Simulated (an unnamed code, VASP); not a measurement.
## Rb2NaAl2F8 in VASP and in the unnamed code

```xyz
13
Lattice="-3.6466 -3.6466 0.0000 3.6466 -3.6466 0.0000 0.0000 0.0000 6.2733" Properties=species:S:1:pos:R:3 pbc="T T T"
Rb   -0.0011   -3.5824    0.0337
Rb   -0.0011    0.0045   -0.9278
Al    1.8279   -1.6819    3.0962
Al   -1.8301   -1.6820    3.0963
F     2.0013   -1.6622    4.8558
F     1.5134   -1.6068    1.3508
F     1.9736   -3.4958    3.1571
F    -0.0012   -1.8918    3.3666
F    -2.0035   -1.6622    4.8559
F    -1.5159   -1.6072    1.3509
F    -1.9759   -3.4957    3.1571
F    -0.0011   -5.0928    2.8906
Na   -0.0012   -7.2288    1.7070
```

Alike in both runs: functional PBE; k mesh 2 × 2 × 2; occupations gaussian, width 0.05 eV; collinear spin.

The unnamed code relaxed the structure, and its values are those at the end. VASP's run is a single point on that final structure, the one shown.

|  | VASP | unnamed code |
| --- | --- | --- |
| version | VASP 6.6.1 | unnamed code |
| potentials or method | VASP PAW PBE potentials, release 64 (Rb_sv, Al, F, Na_pv), cutoff 520 eV | scalar-relativistic, plane waves, PAW |
| valence electrons in the cell | 87 | 89 |

|  | VASP | unnamed code | unnamed code less VASP |
| --- | --- | --- | --- |
| rms of the force components (eV/Å) | 0.023 | 0.005 | -0.0176 |
| net moment per atom (μB) | 0.00 | 0.00 | 0.000 |

With one functional, cell and mesh, what is left measures potentials, basis and numerics. VASP's potentials hold 87 valence electrons a cell and the unnamed code's 89, so a difference there can come from the potentials and not from the codes. The unnamed code's warnings: filled band counts differ across k points, seeded moment not kept.

The k mesh is coarse, so the values compare programs but aren't converged.

How long it took:

- unnamed code: 299 s of wall time on 1 thread of an Arm Neoverse V1, started by `dft run input.yaml --threads 1 --pin off --max-ram 3072MiB --backend cpu --events-out ev --progress --plain --runs-dir out`.

Each time is that of a single run on a host shared with other jobs, which can slow it. The unnamed code's time covers its whole relaxation, of 20 steps. The unnamed code was a development build. These times show the scale of the cost.
